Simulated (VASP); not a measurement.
# AlIn2As2P (I4/mmm) in VASP: further runs

The runs below take AlIn2As2P through relaxation of cell and atoms, single point, with PBE.

Everything below comes from runs of VASP 6.6.1. Logs are shortened: lines on timing, memory, paths and dates and some standing lists are left out, and cuts for length are marked.

**1. The cell of the first run**

It takes space group I4/mmm (No. 139, tetragonal). The conventional cell has a = 6.656 Å, b = 6.656 Å, c = 11.079 Å, α = 90.00°, β = 90.00°, γ = 90.00°. Al (site symmetry 4/mmm) has 4 In at 3.33 Å and 8 As at 4.33 Å within 4.4 Å. In (site symmetry mmm) has 2 As at 2.77 Å and 2 Al at 3.33 Å and 2 P at 3.33 Å within 3.7 Å. Within 4.4 Å of P (site symmetry 4/mmm) lie 4 In at 3.33 Å and 8 As at 4.33 Å. As (site symmetry -4m2) has 2 In at 2.77 Å within 3.7 Å.

The cell was generated, and may not be a known phase.

**2. Relaxation of cell and atoms, PBE**

INCAR

```
SYSTEM = AlIn2As2P
PREC = Accurate ; ENCUT = 600
EDIFF = 1E-6 ; ISMEAR = 0
SIGMA = 0.1 ; LREAL = .False.
LASPH = .True. ; NELM = 100
ALGO = Normal ; ISIF = 3
LWAVE = .False. ; LCHARG = .False.
GGA = PE ; IBRION = 2
NSW = 90 ; EDIFFG = -0.04
```

KPOINTS

```
Automatic mesh
0
Gamma
  4 4 4
  0 0 0
```

POSCAR

```
AlIn2As2P
1.0
   -3.3277703300      3.3277703300      5.5394375300
    3.3277703300     -3.3277703300      5.5394375300
    3.3277703300      3.3277703300     -5.5394375300
Al In P As
1 2 1 2
Direct
    0.0000000000      0.0000000000      0.0000000000
    0.5000000000      0.0000000000      0.5000000000
    0.0000000000      0.5000000000      0.5000000000
    0.5000000000      0.5000000000      0.0000000000
    0.7500000000      0.2500000000      0.5000000000
    0.2500000000      0.7500000000      0.5000000000
```

Potentials or basis: VASP PAW PBE potentials, release 64 (Al, In_d, P, As).

On the command line:

```sh
$ cat potpaw_PBE.64/Al/POTCAR potpaw_PBE.64/In_d/POTCAR potpaw_PBE.64/P/POTCAR potpaw_PBE.64/As/POTCAR > POTCAR
$ mpirun -np 1 vasp_std > vasp.out
```

OUTCAR:

```text
SYSTEM = AlIn2As2P
   PREC = Accurate
   ENCUT = 600
   EDIFF = 1E-6
   ISMEAR = 0
   LREAL = .False.
   LASPH = .True.
   NELM = 100
   ISIF = 3
   GGA = PE
   IBRION = 2
   NSW = 90
   EDIFFG = -0.04

 ion  position               nearest neighbor table
   1  0.000  0.000  0.000-   2 3.33   3 3.33   3 3.33   2 3.33
   2  0.500  0.000  0.500-   5 2.77   6 2.77   1 3.33   4 3.33   4 3.33   1 3.33
   3  0.000  0.500  0.500-   5 2.77   6 2.77   1 3.33   4 3.33   1 3.33   4 3.33
   4  0.500  0.500  0.000-   2 3.33   3 3.33   2 3.33   3 3.33
   5  0.750  0.250  0.500-   2 2.77   3 2.77
   6  0.250  0.750  0.500-   2 2.77   3 2.77

  LATTYP: Found a body centered tetragonal cell.
 ALAT       =     6.6555406600
 C/A-ratio  =     1.6646093272

  Lattice vectors:

 A1 = (  -3.3277703300,   3.3277703300,   5.5394375300)
 A2 = (   3.3277703300,  -3.3277703300,   5.5394375300)
 A3 = (   3.3277703300,   3.3277703300,  -5.5394375300)

Analysis of symmetry for initial positions (statically):
=====================================================================
 Subroutine PRICEL returns:
 Original cell was already a primitive cell.

 Routine SETGRP: Setting up the symmetry group for a
 body centered tetragonal supercell.

 Subroutine GETGRP returns: Found 16 space group operations
 (whereof 16 operations were pure point group operations)
 out of a pool of 16 trial point group operations.

The static configuration has the point symmetry D_4h.

Analysis of symmetry for dynamics (positions and initial velocities):
=====================================================================
 Subroutine PRICEL returns:
 Original cell was already a primitive cell.

 Routine SETGRP: Setting up the symmetry group for a
 body centered tetragonal supercell.

 Subroutine GETGRP returns: Found 16 space group operations
 (whereof 16 operations were pure point group operations)
 out of a pool of 16 trial point group operations.

The dynamic configuration has the point symmetry D_4h.

 Subroutine INISYM returns: Found 16 space group operations
 (whereof 16 operations are pure point group operations),
 and found     1 'primitive' translations

----------------------------------------------------------------------------------------

                                     Primitive cell

  volume of cell :     245.3762

  direct lattice vectors                    reciprocal lattice vectors
    -3.327770330  3.327770330  5.539437530     0.000000000  0.150250754  0.090261872
     3.327770330 -3.327770330  5.539437530     0.150250754  0.000000000  0.090261872
     3.327770330  3.327770330 -5.539437530     0.150250754  0.150250754  0.000000000

  length of vectors
[... 86 lines left out ...]
   POTIM  = 0.5000    time-step for ionic-motion
   TEBEG  =    0.0;   TEEND  =   0.0 temperature during run
   PSTRESS=    0.0 pullay stress
   NELECT =      44.0000    total number of electrons
   NUPDOWN=      -1.0000    fix difference up-down
   EMIN   =  10.00;   EMAX   =-10.00  energy-range for DOS
   EFERMI =   0.00;   METHOD = LEGACY
   ISMEAR =     0;   SIGMA  =   0.10  broadening in eV -4-tet -1-fermi 0-gaus
   EFERMI_NEDOS =   21; number of points for ismear=-14 and -15
   IALGO  =     38    algorithm
   IMIX   =      4    mixing-type and parameters
     AMIX     =   0.40;   BMIX     =  1.00
     AMIX_MAG =   1.60;   BMIX_MAG =  1.00
  volume/ion in A,a.u.               =      40.90       275.98
  Fermi-wavevector in a.u.,A,eV,Ry     =   0.923170  1.744538 11.595464  0.852243
  Thomas-Fermi vector in A             =   2.048777
   LORBIT       =      0    0 simple, 1 ext, 2 COOP (PROOUT), +10 PAW based schemes
   GGA     = PE    functional components
   LHFCALC =     F    Hartree Fock is set to
   AEXX    =    0.0000 exact exchange contribution
   IVDW    =     0    specifies the selected vdW correction
   LEPSILON=     F    determine dielectric tensor
   LRPA    =     F    only Hartree local field effects (RPA)
 conjugate gradient relaxation of ions
 non-spin polarized calculation
 Gauss-broadening in eV      SIGMA  =   0.10
  energy-cutoff  :      600.00
  volume of cell :      245.38
 maximum number of plane-waves:      8219
 NGX is ok and might be reduce to    60

--------------------------------------- Ionic step        1  -------------------------------------------

 number of electron      43.9999995 magnetization

 Free energy of the ion-electron system (eV)
  ---------------------------------------------------
  ext. energy  EPLUGINS =         0.00000000
  ---------------------------------------------------
  free energy    TOTEN  =       -16.56483303 eV

  energy without entropy =      -16.52052803  energy(sigma->0) =      -16.54268053

------------------------ aborting loop because EDIFF is reached ----------------------------------------

  FORCE on cell =-STRESS in cart. coord.  units (eV):
  Direction    XX          YY          ZZ          XY          YZ          ZX
  --------------------------------------------------------------------------------------
  -------------------------------------------------------------------------------------
  Total       -8.5228898     -8.5228898     -7.6587525      0.0000000      0.0000000      0.0000000
  in kB      -55.6499919    -55.6499919    -50.0076291      0.0000000      0.0000000      0.0000000
  external PRESSURE =     -53.7692043 kB  Pullay stress =       0.0000000 kB
[... 147 lines left out ...]
--------------------------------------- Ionic step        5  -------------------------------------------

 number of electron      43.9999996 magnetization

 E-fermi :   4.5604     XC(G=0):  -9.3278

 val. band max:        4.4569503504   @ k =   0.5000   0.5000   0.2500
 cond. band min:       4.5748341184   @ k =   0.2500   0.0000   0.0000
 fundamental gap:      0.1178837680
 Fermi energy:         4.5603814364

 k-point     1 :       0.0000    0.0000    0.0000
  band No.  band energies     occupation
      1     -10.2305      2.00000
      2     -10.1485      2.00000
      3     -10.0406      2.00000
      4      -9.9399      2.00000
      5      -9.9108      2.00000
      6      -9.8935      2.00000
[... 525 lines left out ...]
--------------------------------------- Ionic step        9  -------------------------------------------

 number of electron      43.9999999 magnetization

 Free energy of the ion-electron system (eV)
  ---------------------------------------------------
  ext. energy  EPLUGINS =         0.00000000
  ---------------------------------------------------
  free energy    TOTEN  =       -19.13097663 eV

  energy without entropy =      -19.11193941  energy(sigma->0) =      -19.12145802

 E-fermi :   4.1709     XC(G=0):  -9.1522

 val. band max:        4.0761206649   @ k =  -0.2500   0.2500   0.0000
 cond. band min:       4.1982036519   @ k =   0.2500   0.0000   0.0000
 fundamental gap:      0.1220829870
 Fermi energy:         4.1709376883

 k-point     1 :       0.0000    0.0000    0.0000
  band No.  band energies     occupation
      1     -10.4969      2.00000
      2     -10.4774      2.00000
      3     -10.3373      2.00000
      4     -10.2817      2.00000
      5     -10.2490      2.00000
      6     -10.2254      2.00000
[... 399 lines left out ...]
  FREE ENERGIE OF THE ION-ELECTRON SYSTEM (eV)
  ---------------------------------------------------
  free  energy   TOTEN  =       -19.1309766346 eV

  energy  without entropy=      -19.1119394111  energy(sigma->0) =      -19.12145802

 reached required accuracy - stopping structural energy minimisation
```

OSZICAR:

```text
N       E                     dE             d eps       ncg     rms          rms(c)
DAV:   1     0.329124323033E+03    0.32912E+03   -0.19492E+04   676   0.168E+03
DAV:   2     0.182010350009E+02   -0.31092E+03   -0.30616E+03   748   0.367E+02
DAV:   3    -0.151447520363E+02   -0.33346E+02   -0.32805E+02   880   0.132E+02
[... 99 lines left out ...]
DAV:   4    -0.191310162580E+02    0.45703E-03   -0.11331E-03  1020   0.360E-01    0.519E-02
DAV:   5    -0.191309754955E+02    0.40763E-04   -0.15157E-04   946   0.869E-02    0.382E-02
DAV:   6    -0.191309754015E+02    0.93988E-07   -0.18694E-05   944   0.333E-02    0.178E-02
DAV:   7    -0.191309764631E+02   -0.10616E-05   -0.27916E-06   422   0.147E-02    0.332E-03
DAV:   8    -0.191309766346E+02   -0.17149E-06   -0.10396E-06   348   0.109E-02
   9 F= -.19130977E+02 E0= -.19121458E+02  d E =-.123373E-02
```

CONTCAR:

```text
AlIn2As2P
   1.00000000000000
    -2.7247513853182510    2.7247513853182510    5.4059388889740108
     2.7247513853182510   -2.7247513853182510    5.4059388889740108
     2.7247513853182510    2.7247513853182510   -5.4059388889740108
  Al              In              P               As
     1     2     1     2
Direct
     0.0000000000000000    0.0000000000000000    0.0000000000000000
     0.5000000000000000    0.0000000000000000    0.5000000000000000
     0.0000000000000000    0.5000000000000000    0.5000000000000000
     0.5000000000000000    0.5000000000000000    0.0000000000000000
     0.7500000000000000    0.2500000000000000    0.5000000000000000
     0.2500000000000000    0.7500000000000000    0.5000000000000000

  0.00000000E+00  0.00000000E+00  0.00000000E+00
  0.00000000E+00  0.00000000E+00  0.00000000E+00
  0.00000000E+00  0.00000000E+00  0.00000000E+00
  0.00000000E+00  0.00000000E+00  0.00000000E+00
  0.00000000E+00  0.00000000E+00  0.00000000E+00
  0.00000000E+00  0.00000000E+00  0.00000000E+00
```

Run time: 14 min. Hardware: 1 thread of Intel Xeon Platinum 8259CL at 2.50GHz (Skylake/Cascade Lake), shared host; peak memory 0.63 GiB.

Results:

```
Free energy                           : -19.1310 eV
Relaxed volume                        : 26.76 Å³/atom
Relaxed cell                          : a = 6.639 Å, b = 6.639 Å, c = 6.639 Å, α = 131.54°, β = 131.54°, γ = 70.96°
Space group after relaxing (to 0.1 Å) : I4/mmm (No. 139)
Energy gained by relaxing             : 427.7 meV/atom
Ionic steps                           : 9
Pressure after relaxing               : 0.0 GPa
Band gap on the k mesh                : zero (bands 22 and 23 overlap by 1.15 eV)
```

The path:
```tsv
step	energy change (eV)	largest force (eV/Å)	pressure (GPa)	volume (Å³)
1	0.0000	0.0000	-5.38	245.38
2	-1.3625	0.0000	-3.48	199.79
3	-1.7049	0.0000	-0.48	176.92
4	-2.4797	0.0000	1.64	156.68
5	-2.4944	0.0000	2.37	153.87
6	-2.5538	0.0000	-1.02	164.09
7	-2.5649	0.0000	-0.12	160.97
8	-2.5649	0.0000	-0.17	161.11
9	-2.5661	0.0000	-0.05	160.54
```

Final structure:
```
Al In P As
1.0
    -2.72475    2.72475    5.40594
     2.72475   -2.72475    5.40594
     2.72475    2.72475   -5.40594
Al In P As
1 2 1 2
Direct
  0.00000 0.00000 0.00000
  0.50000 0.00000 0.50000
  0.00000 0.50000 0.50000
  0.50000 0.50000 0.00000
  0.75000 0.25000 0.50000
  0.25000 0.75000 0.50000
```

Levels at points of the mesh, in eV from the Fermi level:
```csv
k point,band 20,band 21,band 22,band 23,band 24,band 25
"(0.00, 0.00, 0.00)",-1.55,-0.81,-0.81,-0.29,1.15,1.66
"(0.50, 0.00, 0.00)",-1.19,-0.82,-0.60,-0.27,0.22,0.46
"(0.50, 0.50, 0.00)",-0.35,0.27,0.66,1.17,1.40,2.37
"(0.50, 0.50, 0.50)",-0.93,-0.93,-0.71,0.28,0.28,0.74
```

Caveat: the volume moved by over 15 % at a fixed basis, so the end points are rough; spin-orbit coupling is left out, which moves the levels of the heavy elements.

**3. Single point, PBE**

This run uses another cell than the first one, of 26.82 Å³/atom.

INCAR

```
SYSTEM = AlIn2As2P
PREC = Accurate
ENCUT = 520
EDIFF = 1E-6
ISMEAR = 0
SIGMA = 0.1
LREAL = .FALSE.
LASPH = .TRUE.
NELM = 80
ALGO = Normal
ISIF = 2
LWAVE = .FALSE.
LCHARG = .TRUE.
GGA = PE
LELF = .TRUE.
LVHAR = .TRUE.
NBANDS = 31
```

KPOINTS

```
Automatic mesh
0
G
  10 10 10
  0 0 0
```

Edit POSCAR of step 2 so:

```diff
@@ -2,5 +2,5 @@
 1.0
-   -3.3277703300      3.3277703300      5.5394375300
-    3.3277703300     -3.3277703300      5.5394375300
-    3.3277703300      3.3277703300     -5.5394375300
+   -2.7202892622      2.7202892622      5.4363699698
+    2.7202892622     -2.7202892622      5.4363699698
+    2.7202892622      2.7202892622     -5.4363699698
 Al In P As
```

Potentials or basis: VASP PAW PBE potentials, release 64 (Al, In_d, P, As).

On the command line:

```sh
$ cat potpaw_PBE.64/Al/POTCAR potpaw_PBE.64/In_d/POTCAR potpaw_PBE.64/P/POTCAR potpaw_PBE.64/As/POTCAR > POTCAR
$ mpirun -np 1 vasp_std > vasp.out
```

OUTCAR:

```text
SYSTEM = AlIn2As2P
   PREC = Accurate
   ENCUT = 520
   EDIFF = 1E-6
   ISMEAR = 0
   LREAL = .FALSE.
   LASPH = .TRUE.
   NELM = 80
   ISIF = 2
   GGA = PE

 ion  position               nearest neighbor table
   1  0.000  0.000  0.000-   2 2.72   3 2.72   3 2.72   2 2.72
   2  0.500  0.000  0.500-   5 2.72   6 2.72   1 2.72   4 2.72   4 2.72   1 2.72   3 3.85   3 3.85
                             3 3.85   3 3.85
   3  0.000  0.500  0.500-   5 2.72   6 2.72   1 2.72   4 2.72   1 2.72   4 2.72   2 3.85   2 3.85
                             2 3.85   2 3.85
   4  0.500  0.500  0.000-   2 2.72   3 2.72   2 2.72   3 2.72
   5  0.750  0.250  0.500-   2 2.72   3 2.72
   6  0.250  0.750  0.500-   2 2.72   3 2.72

  LATTYP: Found a body centered tetragonal cell.
 ALAT       =     5.4405785244
 C/A-ratio  =     1.9984529018

  Lattice vectors:

 A1 = (  -2.7202892622,   2.7202892622,   5.4363699698)
 A2 = (   2.7202892622,  -2.7202892622,   5.4363699698)
 A3 = (   2.7202892622,   2.7202892622,  -5.4363699698)

Analysis of symmetry for initial positions (statically):
[... 186 lines left out ...]
 fundamental gap:      0.0031903786
 Fermi energy:         4.1257676334

 k-point     1 :       0.0000    0.0000    0.0000
  band No.  band energies     occupation
      1     -10.4882      2.00000
      2     -10.4791      2.00000
      3     -10.3330      2.00000
      4     -10.2886      2.00000
      5     -10.2448      2.00000
      6     -10.2261      2.00000
[... 805 lines left out ...]
     30       9.3648      0.00000
     31       9.7083      0.00000

 [... further k-points ...]

------------------------ aborting loop because EDIFF is reached ----------------------------------------

  FORCE on cell =-STRESS in cart. coord.  units (eV):
  Direction    XX          YY          ZZ          XY          YZ          ZX
  --------------------------------------------------------------------------------------
  -------------------------------------------------------------------------------------
  Total       -0.0391171     -0.0391171      0.0089929      0.0000000     -0.0000000      0.0000000
  in kB       -0.3894734     -0.3894734      0.0895389      0.0000000     -0.0000000      0.0000000
  external PRESSURE =      -0.2298026 kB  Pullay stress =       0.0000000 kB

 VOLUME and BASIS-vectors are now :
 -----------------------------------------------------------------------------
  energy-cutoff  :      520.00
  volume of cell :      160.92
      direct lattice vectors                 reciprocal lattice vectors
    -2.720289262  2.720289262  5.436369970     0.000000000  0.183803983  0.091973137
     2.720289262 -2.720289262  5.436369970     0.183803983  0.000000000  0.091973137
     2.720289262  2.720289262 -5.436369970     0.183803983  0.183803983  0.000000000

 POSITION                                       TOTAL-FORCE (eV/Angst)
 -----------------------------------------------------------------------------------
      0.00000      0.00000      0.00000         0.000000      0.000000     -0.000000
      0.00000      2.72029      0.00000         0.000000      0.000000     -0.000000
      2.72029      0.00000      0.00000         0.000000      0.000000     -0.000000
      0.00000      0.00000      5.43637         0.000000      0.000000     -0.000000
     -0.00000      2.72029      2.71818         0.000000     -0.000000      0.000000
      2.72029     -0.00000      2.71818        -0.000000      0.000000      0.000000
 -----------------------------------------------------------------------------------
    total drift:                                0.000000      0.000000     -0.000000

  FREE ENERGIE OF THE ION-ELECTRON SYSTEM (eV)
  ---------------------------------------------------
  free  energy   TOTEN  =       -19.0705543414 eV

  energy  without entropy=      -19.0427443866  energy(sigma->0) =      -19.05664936
```

OSZICAR:

```text
N       E                     dE             d eps       ncg     rms          rms(c)
DAV:   1     0.347837905705E+03    0.34784E+03   -0.18706E+04  6324   0.142E+03
DAV:   2     0.189369520912E+02   -0.32890E+03   -0.31742E+03  6485   0.363E+02
DAV:   3    -0.175668857365E+02   -0.36504E+02   -0.35250E+02  8133   0.130E+02
DAV:   4    -0.193055066518E+02   -0.17386E+01   -0.17263E+01  7543   0.284E+01
DAV:   5    -0.193945178556E+02   -0.89011E-01   -0.88985E-01  9911   0.652E+00    0.675E+00
DAV:   6    -0.191835694089E+02    0.21095E+00   -0.25587E+00  8864   0.856E+00    0.409E+00
DAV:   7    -0.190838176412E+02    0.99752E-01   -0.69826E-01  7368   0.268E+00    0.261E+00
DAV:   8    -0.190711686322E+02    0.12649E-01   -0.97487E-02  8232   0.202E+00    0.517E-01
DAV:   9    -0.190703749676E+02    0.79366E-03   -0.10522E-02  8546   0.552E-01    0.389E-01
DAV:  10    -0.190705719228E+02   -0.19696E-03   -0.15913E-03  8338   0.380E-01    0.106E-01
DAV:  11    -0.190705513328E+02    0.20590E-04   -0.23359E-04  9146   0.177E-01    0.283E-02
DAV:  12    -0.190705540845E+02   -0.27517E-05   -0.17531E-05  9359   0.293E-02    0.101E-02
DAV:  13    -0.190705543414E+02   -0.25684E-06   -0.16927E-06  5283   0.847E-03
   1 F= -.19070554E+02 E0= -.19056649E+02  d E =-.278100E-01
```

It took 9.6 min on 1 thread of Intel Xeon Platinum 8259CL at 2.50GHz (Skylake/Cascade Lake), shared host; peak memory 0.71 GiB.

What came out:

```
Free energy            : -19.0706 eV
Pressure               : 0.0 GPa
Band gap on the k mesh : zero (bands 22 and 23 overlap by 1.23 eV)
```

Levels at points of the mesh, in eV from the Fermi level:
```csv
k point,band 18,band 19,band 20,band 21,band 22,band 23,band 24,band 25,band 26,band 27
"(0.00, 0.00, 0.00)",-3.68,-1.53,-1.53,-0.76,-0.76,-0.21,1.21,1.67,1.67,2.54
"(0.50, 0.00, 0.00)",-2.02,-1.57,-1.18,-0.79,-0.60,-0.26,0.22,0.51,2.23,2.45
"(0.50, 0.50, 0.00)",-2.77,-1.50,-0.30,0.33,0.72,1.21,1.48,2.38,2.70,3.19
"(0.50, 0.50, 0.50)",-2.31,-1.04,-0.90,-0.90,-0.67,0.28,0.28,0.77,0.77,1.56
```

Caveat: spin-orbit coupling is left out, which moves the levels of the heavy elements.

The gap in the log of VASP goes by the Fermi energy; the results here count the filled bands.